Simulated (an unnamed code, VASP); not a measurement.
**B5W2: VASP beside the unnamed code**

```xyz
7
Lattice="0.0000 3.4371 3.4371 3.4371 0.0000 3.4371 3.4371 3.4371 0.0000" Properties=species:S:1:pos:R:3 pbc="T T T"
B     3.4371    3.4371    3.4371
B     4.0257    6.2855    4.0257
B     6.2855    6.2855    6.2855
B     6.2855    4.0257    4.0257
B     4.0257    4.0257    6.2855
W     5.1556    5.1556    5.1556
W     1.7185    1.7185    1.7185
```

Alike in both runs: functional PBE; k mesh 10 × 10 × 10; occupations gaussian, width 0.1 eV; no spin polarisation.

The unnamed code relaxed the structure, and its values are those at the end. VASP's run is a single point on that final structure, the one shown.

|  | VASP | unnamed code |
| --- | --- | --- |
| version | VASP 6.6.1 | unnamed code |
| potentials or method | VASP PAW PBE potentials, release 64 (B, W_sv) | scalar-relativistic, plane waves, PAW |
| plane-wave cutoff (eV) | 520 | 420 |
| valence electrons in the cell | 43 | 43 |

|  | VASP | unnamed code | unnamed code less VASP |
| --- | --- | --- | --- |
| gap on the k mesh at the Fermi level (eV) | none | none | - |
| pressure (GPa) | 0.1 | 0.0 | -0.15 |

A gap of «none» marks a metal or a gap that the smearing closes.

Spin-orbit coupling is off throughout.

Time and hardware:

- unnamed code: 43 s of wall time on 1 thread of an Arm Neoverse V2, started by `dft run input.yaml --threads 1 --pin off --max-ram 2560MiB --backend cpu --events-out ev --progress --plain --runs-dir out`.

Each time is that of a single run on a shared host, so it is rough. The unnamed code's time covers its whole relaxation, of 4 steps. The unnamed code was a development build.
